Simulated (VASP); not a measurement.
Crystal: Zn3GeO.

```
Zn Ge O
1.0
     3.49996    0.00000    0.00000
     0.00000    3.49996    0.00000
     0.00000    0.00000    5.86262
Zn Ge O
3 1 1
Direct
  0.00000 0.00000 0.82545
  0.00000 0.00000 0.17455
  0.50000 0.50000 0.00000
  0.00000 0.00000 0.50000
  0.50000 0.50000 0.50000
```

The cell was generated, and may not be a known phase.

- Program: VASP 6.6.1
- Task: relaxation of cell and atoms
- Functional: PBE
- Potentials or basis: VASP PAW PBE potentials, release 64 (Zn, Ge_d, O_h)
- Cutoff: 1340 eV
- k mesh: 6 × 6 × 4
- Occupations: gaussian, width 0.1 eV
- Spin: no spin polarisation

At the start: pressure 33.5 GPa; volume 14.36 Å³/atom.

**Question.** How do energy, volume and symmetry change on relaxing?

**Answer.** Over 16 steps the energy falls by 1044.1 meV/atom and the volume is 15.32 Å³/atom (+6.7 %); space group P4/mmm (No. 123, to 0.1 Å) before and after.

Step by step:
| step | energy change (eV) | largest force (eV/Å) | pressure (GPa) | volume (Å³) |
| --- | --- | --- | --- | --- |
| 1 | 0.0000 | 5.1446 | 33.47 | 71.82 |
| 2 | -3.5601 | 2.4083 | -5.86 | 102.04 |
| 3 | -3.5879 | 2.4905 | -5.76 | 101.10 |
| 4 | -3.6134 | 2.5687 | -5.70 | 100.23 |
| 5 | -3.7773 | 3.8780 | -1.35 | 86.24 |
| 6 | -3.6970 | 3.3868 | -4.61 | 94.49 |
| 7 | -3.7592 | 3.8076 | -3.10 | 89.94 |
| 8 | -4.7383 | 0.6028 | -6.10 | 87.96 |
| 9 | -4.8357 | 0.4439 | -6.70 | 87.34 |
| 10 | -4.9729 | 0.2317 | -6.65 | 85.97 |
| 11 | -5.0357 | 0.0430 | -3.93 | 82.75 |
| 12 | -5.0504 | 0.1287 | -5.73 | 84.58 |
| 13 | -5.2003 | 0.1210 | 0.90 | 76.25 |
| 14 | -5.2021 | 0.1239 | 0.18 | 76.96 |
| 15 | -5.2184 | 0.0224 | 0.17 | 76.72 |
| 16 | -5.2205 | 0.0356 | 0.24 | 76.60 |

Final structure:
```xyz
5
Lattice="3.0607 0.0000 0.0000 0.0000 3.0607 0.0000 0.0000 0.0000 8.1773" Properties=species:S:1:pos:R:3 pbc="T T T"
Zn    3.0607    0.0000    6.6168
Zn    0.0000    0.0000    1.5605
Zn    1.5303    1.5303    0.0000
Ge    0.0000    0.0000    4.0886
O     1.5303    1.5303    4.0886
```

Caveat: a cell axis changed by over 15 % at a fixed basis, so the end point is rough.

Cost: the PBE cell relaxation behind this (5 atoms in its input) took 40 min of wall time on one MPI rank of Intel Xeon 6975P-C (Granite Rapids). The command was `mpirun -np 1 vasp_std > vasp.out`. The host was shared, so the time is rough.
